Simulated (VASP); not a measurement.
# Hg2PdF6 (Fm-3m) in VASP: single point with PBE

Aim: the single point of Hg2PdF6 with PBE.

Program: VASP 6.6.1. These are calculated values, not measurements. Logs are shortened: lines on timing, memory, paths and dates and some standing lists are left out, and cuts for length are marked.

### 1 The cell of the first run

The structure is cubic, space group Fm-3m (No. 225). Conventional cell: a = 8.255 Å, b = 8.255 Å, c = 8.255 Å, α = 90.00°, β = 90.00°, γ = 90.00°. F (site symmetry 4mm) has 1 Pd at 1.73 Å within 2.3 Å. Within 2.3 Å of Pd (site symmetry m-3m) lie 6 F at 1.73 Å. Hg (site symmetry -43m) has 12 F at 2.94 Å and 4 Pd at 3.57 Å within 3.9 Å.

### 2 Single point, PBE

File INCAR:

```
PREC     = Accurate       # precision mode
ENCUT    = 600            # plane-wave cutoff, eV
EDIFF    = 1E-6           # SCF threshold, eV
ISMEAR   = -1             # smearing method
SIGMA    = 0.044          # smearing width, eV
LREAL    = F              # projectors in reciprocal space
LASPH    = T              # aspherical terms in the spheres
NELM     = 120            # most SCF steps
ALGO     = Normal         # electronic algorithm
ISIF     = 2              # what is computed and relaxed
LWAVE    = F              # write WAVECAR
LCHARG   = T              # write CHGCAR
GGA      = PE             # functional
LELF     = T              # ELF
LVHAR    = T            
NBANDS   = 48             # bands
GGA_COMPAT= F
```

File KPOINTS:

```
regular mesh
0
Gamma
  7 7 7
```

File POSCAR:

```
Hg2PdF6
1.0
    0.0000000000      4.1274940000      4.1274940000
    4.1274940000      0.0000000000      4.1274940000
    4.1274940000      4.1274940000      0.0000000000
F Pd Hg
6 1 2
Direct
    0.7900000000      0.2100000000      0.2100000000
    0.2100000000      0.7900000000      0.2100000000
    0.2100000000      0.7900000000      0.7900000000
    0.7900000000      0.2100000000      0.7900000000
    0.2100000000      0.2100000000      0.7900000000
    0.7900000000      0.7900000000      0.2100000000
    0.0000000000      0.0000000000      0.0000000000
    0.2500000000      0.2500000000      0.2500000000
    0.7500000000      0.7500000000      0.7500000000
```

Potentials or basis: VASP PAW PBE potentials, release 64 (F, Pd, Hg).

Started as:

```bash
$ cat potpaw_PBE.64/F/POTCAR potpaw_PBE.64/Pd/POTCAR potpaw_PBE.64/Hg/POTCAR > POTCAR
$ mpirun -np 1 vasp_std > vasp.out
```

OUTCAR:

```text
PREC = Accurate
   ENCUT = 600
   EDIFF = 1E-6
   ISMEAR = -1
   LREAL = F
   LASPH = T
   NELM = 120
   ISIF = 2
   GGA = PE

 ion  position               nearest neighbor table
   1  0.790  0.210  0.210-   7 1.73
   2  0.210  0.790  0.210-   7 1.73
   3  0.210  0.790  0.790-   7 1.73
   4  0.790  0.210  0.790-   7 1.73
   5  0.210  0.210  0.790-   7 1.73
   6  0.790  0.790  0.210-   7 1.73
   7  0.000  0.000  0.000-   1 1.73   2 1.73   3 1.73   4 1.73   5 1.73   6 1.73   9 3.57   9 3.57
                             9 3.57   8 3.57   9 3.57   8 3.57   8 3.57   8 3.57
   8  0.250  0.250  0.250-   7 3.57   7 3.57   7 3.57   7 3.57
   9  0.750  0.750  0.750-   7 3.57   7 3.57   7 3.57   7 3.57

  LATTYP: Found a face centered cubic cell.
 ALAT       =     8.2549880000

  Lattice vectors:

 A1 = (   0.0000000000,   4.1274940000,   4.1274940000)
 A2 = (   4.1274940000,   0.0000000000,   4.1274940000)
 A3 = (   4.1274940000,   4.1274940000,   0.0000000000)

Analysis of symmetry for initial positions (statically):
=====================================================================
 Subroutine PRICEL returns:
 Original cell was already a primitive cell.

 Routine SETGRP: Setting up the symmetry group for a
 face centered cubic supercell.

 Subroutine GETGRP returns: Found 48 space group operations
 (whereof 48 operations were pure point group operations)
 out of a pool of 48 trial point group operations.

The static configuration has the point symmetry O_h .

Analysis of symmetry for dynamics (positions and initial velocities):
=====================================================================
 Subroutine PRICEL returns:
 Original cell was already a primitive cell.

 Routine SETGRP: Setting up the symmetry group for a
 face centered cubic supercell.

 Subroutine GETGRP returns: Found 48 space group operations
 (whereof 48 operations were pure point group operations)
 out of a pool of 48 trial point group operations.

The dynamic configuration has the point symmetry O_h .

 Subroutine INISYM returns: Found 48 space group operations
 (whereof 48 operations are pure point group operations),
 and found     1 'primitive' translations

----------------------------------------------------------------------------------------

                                     Primitive cell

  volume of cell :     140.6337

  direct lattice vectors                    reciprocal lattice vectors
     0.000000000  4.127494000  4.127494000    -0.121138880  0.121138880  0.121138880
     4.127494000  0.000000000  4.127494000     0.121138880 -0.121138880  0.121138880
     4.127494000  4.127494000  0.000000000     0.121138880  0.121138880 -0.121138880

  length of vectors
     5.837157993  5.837157993  5.837157993     0.209818695  0.209818695  0.209818695

  position of ions in fractional coordinates (direct lattice)
     0.790000000  0.210000000  0.210000000
     0.210000000  0.790000000  0.210000000
     0.210000000  0.790000000  0.790000000
     0.790000000  0.210000000  0.790000000
     0.210000000  0.210000000  0.790000000
     0.790000000  0.790000000  0.210000000
     0.000000000  0.000000000  0.000000000
     0.250000000  0.250000000  0.250000000
     0.750000000  0.750000000  0.750000000

  ion indices of the primitive-cell ions
   primitive index   ion index
                 1           1
                 2           2
                 3           3
                 4           4
                 5           5
                 6           6
                 7           7
                 8           8
                 9           9

----------------------------------------------------------------------------------------

 KPOINTS: regular mesh

Automatic generation of k-mesh.
 Grid dimensions read from file:
 generate k-points for:    7    7    7

 Generating k-lattice:

  Cartesian coordinates                     Fractional coordinates (reciprocal lattice)
    -0.017305554  0.017305554  0.017305554     0.142857143  0.000000000  0.000000000
     0.017305554 -0.017305554  0.017305554     0.000000000  0.142857143  0.000000000
     0.017305554  0.017305554 -0.017305554     0.000000000  0.000000000  0.142857143

  Length of vectors
     0.029974099  0.029974099  0.029974099

  Shift w.r.t. Gamma in fractional coordinates (k-lattice)
     0.000000000  0.000000000  0.000000000

 Subroutine IBZKPT returns following result:
 ===========================================

 Found     20 irreducible k-points:

 Following reciprocal coordinates:
            Coordinates               Weight
  0.000000  0.000000  0.000000      1.000000
  0.142857  0.000000  0.000000      8.000000
  0.285714  0.000000  0.000000      8.000000
  0.428571  0.000000  0.000000      8.000000
  0.142857  0.142857  0.000000      6.000000
  0.285714  0.142857  0.000000     24.000000
[... 12 lines left out ...]
 -0.428571  0.428571  0.142857     24.000000
 -0.285714  0.428571  0.142857     24.000000
   k-points           NKPTS =     20   k-points in BZ     NKDIM =     20   number of bands    NBANDS=     48
   number of dos      NEDOS =    301   number of ions     NIONS =      9
   total plane-waves  NPLWV = 110592
   dimension x,y,z NGX =    48 NGY =   48 NGZ =   48
   dimension x,y,z NGXF=    96 NGYF=   96 NGZF=   96
   ions per type =               6   1   2
   NGX,Y,Z   is equivalent  to a cutoff of  13.67, 13.67, 13.67 a.u.
   NGXF,Y,Z  is equivalent  to a cutoff of  27.34, 27.34, 27.34 a.u.
 SYSTEM =  unknown system
   PREC   = accura    normal or accurate (medium, high low for compatibility)
   ISTART =      0    job   : 0-new  1-cont  2-samecut
   ICHARG =      2    charge: 1-file 2-atom 10-const
   ISPIN  =      1    spin polarized calculation?
   LNONCOLLINEAR =      F non collinear calculations
   LSORBIT =      F    spin-orbit coupling
   LASPH  =      T    aspherical Exc in radial PAW
   ENCUT  =  600.0 eV  44.10 Ry    6.64 a.u.  11.66 11.66 11.66*2*pi/ulx,y,z
   NELM   =    120;   NELMIN=  2; NELMDL= -5     # of ELM steps
   EDIFF  = 0.1E-05   stopping-criterion for ELM
   LREAL  =      F    real-space projection
   EDIFFG = 0.1E-04   stopping-criterion for IOM
   NSW    =      0    number of steps for IOM
   IBRION =     -1    ionic relax: 0-MD 1-quasi-New 2-CG
   NFREE  =      0    steps in history (QN), initial steepest desc. (CG)
   ISIF   =      2    stress and relaxation
   ISYM   =      2    0-nonsym 1-usesym 2-fastsym
   POTIM  = 0.5000    time-step for ionic-motion
   TEBEG  =    0.0;   TEEND  =   0.0 temperature during run
   PSTRESS=    0.0 pullay stress
   NELECT =      76.0000    total number of electrons
   NUPDOWN=      -1.0000    fix difference up-down
   EMIN   =  10.00;   EMAX   =-10.00  energy-range for DOS
   EFERMI =   0.00;   METHOD = LEGACY
   ISMEAR =    -1;   SIGMA  =   0.04  broadening in eV -4-tet -1-fermi 0-gaus
   EFERMI_NEDOS =   21; number of points for ismear=-14 and -15
   IALGO  =     38    algorithm
   IMIX   =      4    mixing-type and parameters
     AMIX     =   0.40;   BMIX     =  1.00
     AMIX_MAG =   1.60;   BMIX_MAG =  1.00
  volume/ion in A,a.u.               =      15.63       105.45
  Fermi-wavevector in a.u.,A,eV,Ry     =   1.333469  2.519891 24.193056  1.778139
  Thomas-Fermi vector in A             =   2.462325
   LORBIT       =      0    0 simple, 1 ext, 2 COOP (PROOUT), +10 PAW based schemes
   GGA     = PE    functional components
   LHFCALC =     F    Hartree Fock is set to
   AEXX    =    0.0000 exact exchange contribution
   IVDW    =     0    specifies the selected vdW correction
   LEPSILON=     F    determine dielectric tensor
   LRPA    =     F    only Hartree local field effects (RPA)
 non-spin polarized calculation
  energy-cutoff  :      600.00
  volume of cell :      140.63
 maximum number of plane-waves:      4719
   NGX = 23   NGY = 23   NGZ = 23

 number of electron      76.0000000 magnetization

 Free energy of the ion-electron system (eV)
  ---------------------------------------------------
  ext. energy  EPLUGINS =         0.00000000
  ---------------------------------------------------
  free energy    TOTEN  =       -22.90213013 eV

  energy without entropy =      -22.87367433  energy(sigma->0) =      -22.88790223

 E-fermi :   0.8076     XC(G=0):  -9.5455

 val. band max:        0.7505944996   @ k =  -0.4286   0.4286   0.0000
 cond. band min:       0.8154652462   @ k =  -0.4286   0.2857   0.0000
 fundamental gap:      0.0648707466
 Fermi energy:         0.8076183578

 k-point     1 :       0.0000    0.0000    0.0000
  band No.  band energies     occupation
      1     -23.6649      2.00000
      2     -23.2030      2.00000
      3     -23.2030      2.00000
      4     -22.6364      2.00000
      5     -22.6364      2.00000
      6     -22.6364      2.00000
[... 40 lines left out ...]
     47       9.5201      0.00000
     48      10.5387      0.00000

 k-point     2 :       0.1429    0.0000    0.0000
  band No.  band energies     occupation
      1     -23.6586      2.00000
      2     -23.2049      2.00000
      3     -23.2049      2.00000
      4     -22.6433      2.00000
      5     -22.6342      2.00000
      6     -22.6342      2.00000
[... 40 lines left out ...]
     47       9.2112      0.00000
     48      11.0096      0.00000

 k-point     3 :       0.2857    0.0000    0.0000
  band No.  band energies     occupation
      1     -23.6442      2.00000
      2     -23.2089      2.00000
      3     -23.2089      2.00000
      4     -22.6590      2.00000
      5     -22.6291      2.00000
      6     -22.6291      2.00000
[... 40 lines left out ...]
     47       8.6116      0.00000
     48      11.3557      0.00000

 k-point     4 :       0.4286    0.0000    0.0000
  band No.  band energies     occupation
      1     -23.6324      2.00000
      2     -23.2120      2.00000
      3     -23.2120      2.00000
      4     -22.6719      2.00000
      5     -22.6250      2.00000
      6     -22.6250      2.00000
[... 754 lines left out ...]
     47       9.2841      0.00000
     48      11.3598      0.00000

 k-point    19 :      -0.4286    0.4286    0.1429
  band No.  band energies     occupation
      1     -23.6214      2.00000
      2     -23.2272      2.00000
      3     -23.2036      2.00000
      4     -22.6488      2.00000
      5     -22.6407      2.00000
      6     -22.6359      2.00000
[... 40 lines left out ...]
     47       9.5610      0.00000
     48      11.1992      0.00000

 k-point    20 :      -0.2857    0.4286    0.1429
  band No.  band energies     occupation
      1     -23.6203      2.00000
      2     -23.2243      2.00000
      3     -23.2073      2.00000
      4     -22.6477      2.00000
      5     -22.6442      2.00000
      6     -22.6336      2.00000
[... 40 lines left out ...]
     47       9.5482      0.00000
     48      11.3379      0.00000

------------------------ aborting loop because EDIFF is reached ----------------------------------------

  FORCE on cell =-STRESS in cart. coord.  units (eV):
  Direction    XX          YY          ZZ          XY          YZ          ZX
  --------------------------------------------------------------------------------------
  -------------------------------------------------------------------------------------
  Total       23.9589479     23.9589479     23.9589479     -0.0000000     -0.0000000      0.0000000
  in kB      272.9536951    272.9536951    272.9536951     -0.0000000     -0.0000000      0.0000000
  external PRESSURE =     272.9536951 kB  Pullay stress =       0.0000000 kB

 VOLUME and BASIS-vectors are now :
 -----------------------------------------------------------------------------
  energy-cutoff  :      600.00
  volume of cell :      140.63
      direct lattice vectors                 reciprocal lattice vectors
     0.000000000  4.127494000  4.127494000    -0.121138880  0.121138880  0.121138880
     4.127494000  0.000000000  4.127494000     0.121138880 -0.121138880  0.121138880
     4.127494000  4.127494000  0.000000000     0.121138880  0.121138880 -0.121138880

 POSITION                                       TOTAL-FORCE (eV/Angst)
 -----------------------------------------------------------------------------------
      1.73355      4.12749      4.12749         6.496369      0.000000      0.000000
      4.12749      1.73355      4.12749         0.000000      6.496369      0.000000
      6.52144      4.12749      4.12749        -6.496369      0.000000      0.000000
      4.12749      6.52144      4.12749         0.000000     -6.496369      0.000000
      4.12749      4.12749      1.73355         0.000000      0.000000      6.496369
      4.12749      4.12749      6.52144         0.000000      0.000000     -6.496369
      0.00000      0.00000      0.00000         0.000000      0.000000      0.000000
      2.06375      2.06375      2.06375         0.000000     -0.000000      0.000000
      6.19124      6.19124      6.19124         0.000000      0.000000      0.000000
 -----------------------------------------------------------------------------------
    total drift:                               -0.000000     -0.000000      0.000000

  FREE ENERGIE OF THE ION-ELECTRON SYSTEM (eV)
  ---------------------------------------------------
  free  energy   TOTEN  =       -22.9021301296 eV

  energy  without entropy=      -22.8736743298  energy(sigma->0) =      -22.88790223
```

Run time: 3.5 min. Hardware: 1 thread of Intel Xeon 8481C, shared host; peak memory 0.41 GiB.

What came out:

```yaml
Free_energy: -22.9021 eV
Pressure: 27.3 GPa
Largest_force: 6.496 eV/Å
Band_gap_on_the_k_mesh: zero (bands 38 and 39 overlap by 0.60 eV)
```

Forces in eV/Å, atoms in the order of the input:
```
F    6.496  0.000  0.000
F    0.000  6.496  0.000
F   -6.496  0.000  0.000
F    0.000 -6.496  0.000
F    0.000  0.000  6.496
F    0.000  0.000 -6.496
Pd   0.000  0.000  0.000
Hg   0.000  0.000  0.000
Hg   0.000  0.000  0.000
```

Levels at points of the mesh, in eV from the Fermi level:
```csv
k point,band 34,band 35,band 36,band 37,band 38,band 39,band 40,band 41,band 42,band 43
"(0.00, 0.00, 0.00)",-3.46,-2.05,-1.75,-1.75,-1.75,-0.46,2.98,2.98,6.69,6.69
```

Caveat: the cell stands under pressure; spin-orbit coupling is left out, which moves the levels of the heavy elements; forces of over 1 eV/Å act on the atoms, so gaps and moduli don't describe the material at rest.

The gap in the log of VASP goes by the Fermi energy; the results here count the filled bands.